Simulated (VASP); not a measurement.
Set up this calculation in VASP 6.6.1, as the native input.

```yaml
Task: single point
Functional: r2SCAN
Potentials_or_basis: VASP PAW PBE potentials, release 64 (I, Ag)
Cutoff: 550 eV
k_mesh: 7 × 7 × 4
Occupations: fermi-dirac, width 0.05 eV
Spin: no spin polarisation
Dipole_correction: no
Further_INCAR_settings: ALGO = Normal; EDIFF = 1e-06; NBANDS = 26
```

Crystal: AgI.

```xyz
4
Lattice="4.6800 0.0000 0.0000 -2.3400 4.0530 0.0000 0.0000 0.0000 7.6675" Properties=species:S:1:pos:R:3 pbc="T T T"
I     0.0000    2.7020    3.8337
I     2.3400    1.3510    0.0000
Ag    0.0000    2.7020    0.9968
Ag    2.3400    1.3510    4.8305
```

The input as run:

POSCAR

```
AgI
1.0
    4.6800228549      0.0000000000      0.0000000000
   -2.3400114275      4.0530186827      0.0000000000
    0.0000000000      0.0000000000      7.6674884246
I Ag
2 2
Direct
    0.3333333333      0.6666666667      0.5000000000
    0.6666666667      0.3333333333      0.0000000000
    0.3333333333      0.6666666667      0.1300000000
    0.6666666667      0.3333333333      0.6300000000
```

INCAR.step1

```
PREC = Accurate ; ENCUT = 550
ISMEAR = -1 ; SIGMA = 0.05
LREAL = F ; LASPH = T
NELM = 120 ; NBANDS = 26
GGA = PE ; ALGO = Normal
EDIFF = 1E-5 ; LWAVE = T
LCHARG = F ; GGA_COMPAT = F
```

INCAR.step2

```
PREC = Accurate ; ENCUT = 550
EDIFF = 1E-6 ; ISMEAR = -1
SIGMA = 0.05 ; LREAL = F
LASPH = T ; NELM = 120
ALGO = Normal ; ISIF = 2
LWAVE = F ; LCHARG = F
METAGGA = R2SCAN ; LMIXTAU = T
NBANDS = 26 ; ISTART = 1
GGA_COMPAT = F
```

KPOINTS

```
Automatic mesh
0
Gamma
  7 7 4
```

Potentials or basis: VASP PAW PBE potentials, release 64 (I, Ag).

Launch:

```bash
$ cat potpaw_PBE.64/I/POTCAR potpaw_PBE.64/Ag/POTCAR > POTCAR
$ cp INCAR.step1 INCAR
$ mpirun -np 1 vasp_std > vasp.out
$ cp INCAR.step2 INCAR
$ mpirun -np 1 vasp_std > vasp.out
```

It gave:

- Pressure: -0.7 GPa
- Largest force: 0.063 eV/Å
- Band gap on the k mesh: 1.84 eV

Caveat: the PAW data sets were made with another functional, which shifts forces and pressure a little; spin-orbit coupling is left out, which moves the levels of the heavy elements.

Run time: 7.3 min on 1 thread of Oxide Virtual Turin-like Processor, on a shared host, peak memory 0.3 GiB.
